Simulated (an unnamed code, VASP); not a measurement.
# NaFeN: VASP beside the unnamed code

```
Na Fe N
1.0
     3.14633    0.00000    0.00000
    -1.57317    2.57543    0.00000
     0.00000    0.00000    9.73272
Na Fe N
2 2 2
Direct
  0.66034 0.32069 0.76038
  0.33966 0.67931 0.26038
  0.99384 0.98767 0.52054
  0.00616 0.01233 0.02054
  0.33333 0.66666 0.56372
  0.66667 0.33334 0.06372
```

Change from the starting cell: uniaxial_x strain +5.8%.

Alike in both runs: task single point; functional PBE; k mesh 12 × 12 × 4; occupations fermi-dirac, width 0.02 eV; no spin polarisation.

```csv
,VASP,unnamed code
version,VASP 6.6.1,unnamed code
potentials or method,"VASP PAW PBE potentials, release 64 (Na_pv, Fe, N)","plane waves, PAW"
plane-wave cutoff (eV),520,420
valence electrons in the cell,40,60
```

VASP gave:

* pressure (GPa): -2.9
* traceless stress, the component that is largest in VASP (GPa): -5.38
* rms of the force components (eV/Å): 0.078

**Question.** Estimate the unnamed code's values.

**Answer.** Pressure (GPa): -3.7; traceless stress, the component that is largest in VASP (GPa): -5.81; rms of the force components (eV/Å): 0.044.

Atom by atom the forces differ by 0.049 eV/Å (rms over components). VASP's potentials hold 40 valence electrons a cell and the unnamed code's 60, so a difference there can come from the potentials and not from the codes.

Time and hardware:

|  | VASP | unnamed code |
| --- | --- | --- |
| wall time | not given | 15 s |
| run on | 1 core | 4 threads |
| processor | AMD EPYC 9R45 (Zen 5) | Arm Neoverse V1 |
| launch command | `mpirun -np 1 vasp_std > vasp.out` | `dft run input.yaml --threads 4 --pin off --max-ram 4608MiB --backend cpu --events-out ev --progress --plain --runs-dir out` |

Each time is that of a single run on a shared host, so it is rough. A time includes anything else that the run computed. The unnamed code was a development build.
